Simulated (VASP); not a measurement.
# CuB2 in VASP: further runs

Runs on CuB2. Level: PBEsol. Tasks: single point, relaxation of shape and atoms at fixed volume.

All numbers are computed with VASP 6.6.1; they aren't measurements. Logs are shortened: lines on timing, memory, paths and dates and some standing lists are left out, and cuts for length are marked.

**1. The cell of the first run**

It takes space group Cmmm (No. 65, orthorhombic). The conventional cell has a = 2.976 Å, b = 5.052 Å, c = 3.288 Å, α = 90.00°, β = 90.00°, γ = 90.00°. Cu (site symmetry mmm) has 12 B at 2.35 to 2.37 Å and 6 Cu at 2.93 to 2.98 Å within 3.1 Å. Within 2.2 Å of B (site symmetry m2m) lie 3 B at 1.68 to 1.71 Å.

**2. Single point, PBEsol**

INCAR reads:

```
  ALGO = Normal
  EDIFF = 1E-6
  ENCUT = 520
  GGA = PS
  ISIF = 2
  ISMEAR = 0
  LASPH = True
  LCHARG = False
  LREAL = False
  LWAVE = False
  NBANDS = 16
  NELM = 100
  PREC = Accurate
  SIGMA = 0.05
```

KPOINTS reads:

```
k-points
0
Gamma
  12 12 10
```

POSCAR reads:

```
CuB2
1.0
    2.9763517577      0.0000000000      0.0000000000
   -1.4881758789      2.5260443081      0.0000000000
    0.0000000000      0.0000000000      3.2884267810
Cu B
1 2
Direct
    0.0000000000      0.0000000000      0.0000000000
    0.3333333333      0.6666666667      0.5000000000
    0.6666666667      0.3333333333      0.5000000000
```

Potentials or basis: VASP PAW PBE potentials, release 64 (Cu, B).

On the command line:

```bash
$ cat potpaw_PBE.64/Cu/POTCAR potpaw_PBE.64/B/POTCAR > POTCAR
$ mpirun -np 1 vasp_std > vasp.out
```

OUTCAR:

```text
EDIFF = 1E-6
   ENCUT = 520
   GGA = PS
   ISIF = 2
   ISMEAR = 0
   LASPH = True
   LREAL = False
   NELM = 100
   PREC = Accurate

 ion  position               nearest neighbor table
   1  0.000  0.000  0.000-   2 2.35   2 2.35   3 2.35   3 2.35   2 2.37   3 2.37   2 2.37   3 2.37
                             3 2.37   3 2.37   2 2.37   2 2.37
   2  0.333  0.667  0.500-   3 1.68   3 1.71   3 1.71   1 2.35   1 2.35   1 2.37   1 2.37   1 2.37
                             1 2.37
   3  0.667  0.333  0.500-   2 1.68   2 1.71   2 1.71   1 2.35   1 2.35   1 2.37   1 2.37   1 2.37
                             1 2.37

  Warning from LATTYP: Monoclinic adjustment (A1->A3, A2->A1, A3->A2)!
  LATTYP: Found a base centered orthorhombic cell.
 ALAT       =     2.9763517577
 B/A-ratio  =     1.6974097914
 C/A-ratio  =     1.1048515259

  Lattice vectors:

 A1 = (   1.4881758789,  -2.5260443081,   0.0000000000)
 A2 = (   1.4881758788,   2.5260443081,   0.0000000000)
 A3 = (   0.0000000000,   0.0000000000,   3.2884267810)

Analysis of symmetry for initial positions (statically):
=====================================================================
 Subroutine PRICEL returns:
 Original cell was already a primitive cell.

 Routine SETGRP: Setting up the symmetry group for a
 base centered orthorhombic supercell.

 Subroutine GETGRP returns: Found  8 space group operations
 (whereof  8 operations were pure point group operations)
 out of a pool of  8 trial point group operations.

The static configuration has the point symmetry D_2h.

Analysis of symmetry for dynamics (positions and initial velocities):
=====================================================================
 Subroutine PRICEL returns:
 Original cell was already a primitive cell.

 Routine SETGRP: Setting up the symmetry group for a
 base centered orthorhombic supercell.

 Subroutine GETGRP returns: Found  8 space group operations
 (whereof  8 operations were pure point group operations)
 out of a pool of  8 trial point group operations.

The dynamic configuration has the point symmetry D_2h.

 Subroutine INISYM returns: Found  8 space group operations
 (whereof  8 operations are pure point group operations),
 and found     1 'primitive' translations

----------------------------------------------------------------------------------------

                                     Primitive cell

  volume of cell :      24.7237

  direct lattice vectors                    reciprocal lattice vectors
     2.976351758  0.000000000  0.000000000     0.335981793  0.197937937  0.000000000
    -1.488175879  2.526044308  0.000000000     0.000000000  0.395875875  0.000000000
     0.000000000  0.000000000  3.288426781     0.000000000  0.000000000  0.304096781

  length of vectors
     2.976351758  2.931819792  3.288426781     0.389952808  0.395875875  0.304096781

  position of ions in fractional coordinates (direct lattice)
     0.000000000  0.000000000  0.000000000
     0.333333333  0.666666667  0.500000000
     0.666666667  0.333333333  0.500000000

  ion indices of the primitive-cell ions
   primitive index   ion index
                 1           1
                 2           2
                 3           3

----------------------------------------------------------------------------------------

 KPOINTS: k-points

Automatic generation of k-mesh.
 Grid dimensions read from file:
 generate k-points for:   12   12   10

 Generating k-lattice:

  Cartesian coordinates                     Fractional coordinates (reciprocal lattice)
     0.027998483  0.016494828  0.000000000     0.083333333  0.000000000  0.000000000
     0.000000000  0.032989656  0.000000000     0.000000000  0.083333333  0.000000000
     0.000000000  0.000000000  0.030409678     0.000000000  0.000000000  0.100000000

  Length of vectors
     0.032496067  0.032989656  0.030409678

  Shift w.r.t. Gamma in fractional coordinates (k-lattice)
     0.000000000  0.000000000  0.000000000

 Subroutine IBZKPT returns following result:
 ===========================================

 Found    258 irreducible k-points:

 Following reciprocal coordinates:
            Coordinates               Weight
  0.000000  0.000000  0.000000      1.000000
  0.083333  0.000000  0.000000      4.000000
  0.166667 -0.000000  0.000000      4.000000
  0.250000  0.000000  0.000000      4.000000
  0.333333  0.000000  0.000000      4.000000
  0.416667  0.000000  0.000000      4.000000
[... 16 lines left out ...]
  0.333333  0.166667  0.000000      4.000000
  0.416667  0.166667  0.000000      4.000000
 [... further k-points ...]
   k-points           NKPTS =    258   k-points in BZ     NKDIM =    258   number of bands    NBANDS=     16
   number of dos      NEDOS =    301   number of ions     NIONS =      3
   total plane-waves  NPLWV =  13824
   dimension x,y,z NGX =    24 NGY =   24 NGZ =   24
   dimension x,y,z NGXF=    48 NGYF=   48 NGZF=   48
   ions per type =               1   2
   NGX,Y,Z   is equivalent  to a cutoff of  13.41, 13.61, 12.13 a.u.
   NGXF,Y,Z  is equivalent  to a cutoff of  26.81, 27.22, 24.27 a.u.
 SYSTEM =  unknown system
   PREC   = accura    normal or accurate (medium, high low for compatibility)
   ISTART =      0    job   : 0-new  1-cont  2-samecut
   ICHARG =      2    charge: 1-file 2-atom 10-const
   ISPIN  =      1    spin polarized calculation?
   LNONCOLLINEAR =      F non collinear calculations
   LSORBIT =      F    spin-orbit coupling
   LASPH  =      T    aspherical Exc in radial PAW
   ENCUT  =  520.0 eV  38.22 Ry    6.18 a.u.   5.53  5.45  6.11*2*pi/ulx,y,z
   NELM   =    100;   NELMIN=  2; NELMDL= -5     # of ELM steps
   EDIFF  = 0.1E-05   stopping-criterion for ELM
   LREAL  =      F    real-space projection
   EDIFFG = 0.1E-04   stopping-criterion for IOM
   NSW    =      0    number of steps for IOM
   IBRION =     -1    ionic relax: 0-MD 1-quasi-New 2-CG
   NFREE  =      0    steps in history (QN), initial steepest desc. (CG)
   ISIF   =      2    stress and relaxation
   ISYM   =      2    0-nonsym 1-usesym 2-fastsym
   POTIM  = 0.5000    time-step for ionic-motion
   TEBEG  =    0.0;   TEEND  =   0.0 temperature during run
   PSTRESS=    0.0 pullay stress
   NELECT =      17.0000    total number of electrons
   NUPDOWN=      -1.0000    fix difference up-down
   EMIN   =  10.00;   EMAX   =-10.00  energy-range for DOS
   EFERMI =   0.00;   METHOD = LEGACY
   ISMEAR =     0;   SIGMA  =   0.05  broadening in eV -4-tet -1-fermi 0-gaus
   EFERMI_NEDOS =   21; number of points for ismear=-14 and -15
   IALGO  =     38    algorithm
   IMIX   =      4    mixing-type and parameters
     AMIX     =   0.40;   BMIX     =  1.00
     AMIX_MAG =   1.60;   BMIX_MAG =  1.00
  volume/ion in A,a.u.               =       8.24        55.61
  Fermi-wavevector in a.u.,A,eV,Ry     =   1.444952  2.730563 28.407407  2.087885
  Thomas-Fermi vector in A             =   2.563189
   LORBIT       =      0    0 simple, 1 ext, 2 COOP (PROOUT), +10 PAW based schemes
   GGA     = PS    functional components
   LHFCALC =     F    Hartree Fock is set to
   AEXX    =    0.0000 exact exchange contribution
   IVDW    =     0    specifies the selected vdW correction
   LEPSILON=     F    determine dielectric tensor
   LRPA    =     F    only Hartree local field effects (RPA)
 non-spin polarized calculation
 Gauss-broadening in eV      SIGMA  =   0.05
  energy-cutoff  :      520.00
  volume of cell :       24.72
 maximum number of plane-waves:       690
 NGX is ok and might be reduce to    24
   NGX = 11   NGY = 11   NGZ = 13

 number of electron      16.9999981 magnetization

 Free energy of the ion-electron system (eV)
  ---------------------------------------------------
  ext. energy  EPLUGINS =         0.00000000
  ---------------------------------------------------
  free energy    TOTEN  =       -17.26121869 eV

  energy without entropy =      -17.25948976  energy(sigma->0) =      -17.26035422

 E-fermi :   7.5408     XC(G=0): -12.6717

 val. band max:        7.5319448585   @ k =   0.1667  -0.0000   0.1000
 cond. band min:       7.5427968478   @ k =   0.4167   0.1667   0.3000
 fundamental gap:      0.0108519893
 Fermi energy:         7.5407719379

 k-point     1 :       0.0000    0.0000    0.0000
  band No.  band energies     occupation
      1      -6.2805      2.00000
      2       3.3887      2.00000
      3       3.6461      2.00000
      4       3.7464      2.00000
      5       4.3274      2.00000
      6       4.6185      2.00000
[... 8 lines left out ...]
     15      22.9774      0.00000
     16      28.6881      0.00000

 k-point     2 :       0.0833    0.0000    0.0000
  band No.  band energies     occupation
      1      -6.1484      2.00000
      2       3.4260      2.00000
      3       3.5568      2.00000
      4       3.7686      2.00000
      5       3.9347      2.00000
      6       4.6096      2.00000
[... 8 lines left out ...]
     15      23.4676      0.00000
     16      27.5538      0.00000

 k-point     3 :       0.1667   -0.0000    0.0000
  band No.  band energies     occupation
      1      -5.7544      2.00000
      2       3.1852      2.00000
      3       3.5232      2.00000
      4       3.5616      2.00000
      5       3.8751      2.00000
      6       4.5820      2.00000
[... 8 lines left out ...]
     15      24.5190      0.00000
     16      25.6204      0.00000

 k-point     4 :       0.2500    0.0000    0.0000
  band No.  band energies     occupation
      1      -5.1057      2.00000
      2       2.3957      2.00000
      3       3.3049      2.00000
      4       3.5806      2.00000
      5       4.0491      2.00000
      6       4.5443      2.00000
[... 8 lines left out ...]
     15      23.8723      0.00000
     16      24.3347      0.00000

 k-point     5 :       0.3333    0.0000    0.0000
  band No.  band energies     occupation
      1      -4.2146      2.00000
      2       1.1292      2.00000
      3       3.1465      2.00000
      4       3.5407      2.00000
      5       4.2743      2.00000
      6       4.5069      2.00000
[... 8 lines left out ...]
     15      22.5396      0.00000
     16      24.3558      0.00000

 k-point     6 :       0.4167    0.0000    0.0000
  band No.  band energies     occupation
      1      -3.1004      2.00000
      2      -0.3461      2.00000
      3       3.0638      2.00000
      4       3.4595      2.00000
      5       4.4797      2.00000
      6       4.5464      2.00000
[... 8 lines left out ...]
     15      22.2840      0.00000
     16      24.1355      0.00000

 k-point     7 :       0.5000    0.0000    0.0000
  band No.  band energies     occupation
      1      -1.8074      2.00000
      2      -1.7788      2.00000
      3       3.0385      2.00000
      4       3.4229      2.00000
      5       4.4698      2.00000
      6       4.8624      2.00000
[... 8 lines left out ...]
     15      22.6922      0.00000
     16      24.5796      0.00000

 k-point     8 :       0.0000    0.0833    0.0000
  band No.  band energies     occupation
      1      -6.1444      2.00000
      2       3.4309      2.00000
      3       3.6396      2.00000
      4       3.6851      2.00000
      5       3.9257      2.00000
      6       4.6121      2.00000
[... 8 lines left out ...]
     15      23.5528      0.00000
     16      27.7741      0.00000

 k-point     9 :       0.0833    0.0833    0.0000
  band No.  band energies     occupation
      1      -5.8774      2.00000
      2       3.3842      2.00000
      3       3.4921      2.00000
      4       3.6432      2.00000
      5       3.7883      2.00000
      6       4.5884      2.00000
[... 8 lines left out ...]
     15      24.4033      0.00000
     16      25.9522      0.00000
[... 172 lines left out ...]
 k-point    19 :       0.0000    0.1667    0.0000
  band No.  band energies     occupation
      1      -5.7386      2.00000
      2       3.2764      2.00000
      3       3.5349      2.00000
      4       3.5506      2.00000
      5       3.7965      2.00000
      6       4.5806      2.00000
[... 8 lines left out ...]
     15      24.8975      0.00000
     16      25.6848      0.00000

 k-point    20 :       0.0833    0.1667    0.0000
  band No.  band energies     occupation
      1      -5.3405      2.00000
      2       2.9131      2.00000
      3       3.3844      2.00000
      4       3.5203      2.00000
      5       3.9060      2.00000
      6       4.5375      2.00000
[... 8 lines left out ...]
     15      23.9157      0.00000
     16      24.4879      0.00000

 k-point    21 :       0.1667    0.1667    0.0000
  band No.  band energies     occupation
      1      -4.6904      2.00000
      2       2.3077      2.00000
      3       3.2232      2.00000
      4       3.2583      2.00000
      5       4.0862      2.00000
      6       4.4490      2.00000
[... 8 lines left out ...]
     15      21.9392      0.00000
     16      23.2024      0.00000

 k-point    22 :       0.2500    0.1667    0.0000
  band No.  band energies     occupation
      1      -3.8010      2.00000
      2       1.2769      2.00000
      3       2.7399      2.00000
      4       3.2029      2.00000
      5       4.3113      2.00000
      6       4.3359      2.00000
[... 8 lines left out ...]
     15      20.3412      0.00000
     16      22.4491      0.00000

 k-point    23 :       0.3333    0.1667    0.0000
  band No.  band energies     occupation
      1      -2.6930      2.00000
      2      -0.0885      2.00000
      3       2.4108      2.00000
      4       3.2016      2.00000
      5       4.2325      2.00000
      6       4.5407      2.00000
[... 8 lines left out ...]
     15      20.9021      0.00000
     16      22.4367      0.00000

 k-point    24 :       0.4167    0.1667    0.0000
  band No.  band energies     occupation
      1      -1.5027      2.00000
      2      -1.3850      2.00000
      3       2.2844      2.00000
      4       3.2166      2.00000
      5       4.1815      2.00000
      6       4.7010      2.00000
[... 8 lines left out ...]
     15      21.2567      0.00000
     16      23.4023      0.00000

 [... further k-points ...]
[... 5 lines left out ...]
  --------------------------------------------------------------------------------------
  -------------------------------------------------------------------------------------
  Total        0.4913467      1.4854634      0.4359871     -0.0000000      0.0000000      0.0000000
  in kB       31.8408908     96.2629474     28.2534071     -0.0000000      0.0000000      0.0000000
  external PRESSURE =      52.1190818 kB  Pullay stress =       0.0000000 kB

 VOLUME and BASIS-vectors are now :
 -----------------------------------------------------------------------------
  energy-cutoff  :      520.00
  volume of cell :       24.72
      direct lattice vectors                 reciprocal lattice vectors
     2.976351758  0.000000000  0.000000000     0.335981793  0.197937937  0.000000000
    -1.488175879  2.526044308  0.000000000     0.000000000  0.395875875  0.000000000
     0.000000000  0.000000000  3.288426781     0.000000000  0.000000000  0.304096781

 POSITION                                       TOTAL-FORCE (eV/Angst)
 -----------------------------------------------------------------------------------
      0.00000      0.00000      0.00000         0.000000      0.000000      0.000000
     -0.00000      1.68403      1.64421         0.000000     -0.261526      0.000000
      1.48818      0.84201      1.64421        -0.000000      0.261526      0.000000
 -----------------------------------------------------------------------------------
    total drift:                               -0.000000      0.000000      0.000000

  FREE ENERGIE OF THE ION-ELECTRON SYSTEM (eV)
  ---------------------------------------------------
  free  energy   TOTEN  =       -17.2612186899 eV

  energy  without entropy=      -17.2594897596  energy(sigma->0) =      -17.26035422
```

Run time: 34 s. Hardware: 1 thread of Intel Xeon 6975P-C (Granite Rapids), shared host; peak memory 0.21 GiB.

Results:

```yaml
Free_energy: -17.2612 eV
Pressure: 5.2 GPa
Largest_force: 0.262 eV/Å
```

Forces on the atoms (eV/Å):
```
Cu   0.000  0.000  0.000
B    0.000 -0.262  0.000
B    0.000  0.262  0.000
```

Caveat: the PAW data sets were made with another functional, which shifts forces and pressure a little.

**3. Single point, PBEsol (atom 2 (B) moved 0.08 Å along y)**

INCAR reads:

```
  PREC = Accurate
  ENCUT = 520
  EDIFF = 1E-7
  ISMEAR = 0
  SIGMA = 0.05
  LREAL = F
  LASPH = T
  NELM = 80
  ALGO = Normal
  ISIF = 2
  LWAVE = F
  LCHARG = F
  GGA = PS
  NBANDS = 16
```

KPOINTS reads:

```
Automatic mesh
0
Gamma
  12 12 10
```

POSCAR reads:

```
CuB2
1.0
    2.9763517577      0.0000000000      0.0000000000
   -1.4881758789      2.5775962328      0.0000000000
    0.0000000000      0.0000000000      3.2884267810
Cu B
1 2
Direct
    0.0000000000      0.0000000000      0.0000000000
    0.3488516676      0.6977033352      0.5000000000
    0.6666666667      0.3333333333      0.5000000000
```

Potentials or basis: VASP PAW PBE potentials, release 64 (Cu, B).

On the command line:

```bash
$ cat potpaw_PBE.64/Cu/POTCAR potpaw_PBE.64/B/POTCAR > POTCAR
$ mpirun -np 1 vasp_std > vasp.out
```

It took 35 s on 1 thread of Intel Xeon 6975P-C (Granite Rapids), shared host; peak memory 0.21 GiB.

Results (log left out):

```yaml
Free_energy: -17.2504 eV
Pressure: 1.2 GPa
Largest_force: 0.750 eV/Å
```

Forces on the atoms (eV/Å):
```
Cu   0.000  0.005  0.000
B    0.000 -0.750  0.000
B    0.000  0.745  0.000
```

Stress tensor (GPa, compression positive):
```
-5.58  0.00  0.00
 0.00  8.48  0.00
 0.00  0.00  0.65
```

Levels at points of the mesh, in eV from the Fermi level:
| k point | band 4 | band 5 | band 6 | band 7 | band 8 | band 9 | band 10 | band 11 | band 12 | band 13 |
| --- | --- | --- | --- | --- | --- | --- | --- | --- | --- | --- |
| (0.00, 0.00, 0.00) | -3.76 | -3.07 | -2.92 | -2.86 | 0.63 | 1.62 | 4.03 | 5.59 | 6.87 | 9.13 |
| (0.50, 0.00, 0.00) | -4.08 | -3.04 | -2.79 | -2.67 | -2.18 | 3.06 | 3.71 | 5.77 | 6.27 | 8.50 |
| (0.00, 0.50, 0.00) | -4.05 | -3.07 | -2.68 | -2.55 | -2.19 | 2.89 | 3.45 | 5.89 | 6.30 | 8.23 |
| (0.00, 0.00, 0.50) | -3.37 | -3.33 | -3.22 | -2.92 | 0.02 | 1.14 | 7.75 | 8.45 | 9.15 | 11.60 |
| (0.50, 0.00, 0.50) | -4.61 | -4.22 | -2.69 | -2.65 | -1.36 | -0.09 | 0.17 | 6.10 | 8.97 | 9.41 |
| (0.00, 0.50, 0.50) | -4.59 | -3.93 | -2.70 | -2.65 | -1.36 | -0.09 | 0.19 | 6.30 | 9.14 | 9.45 |

Caveat: the cell differs from its parent crystal (atom 2 (B) moved 0.08 Å along y); the PAW data sets were made with another functional, which shifts forces and pressure a little.

(Part 1 of 2 ends here.)
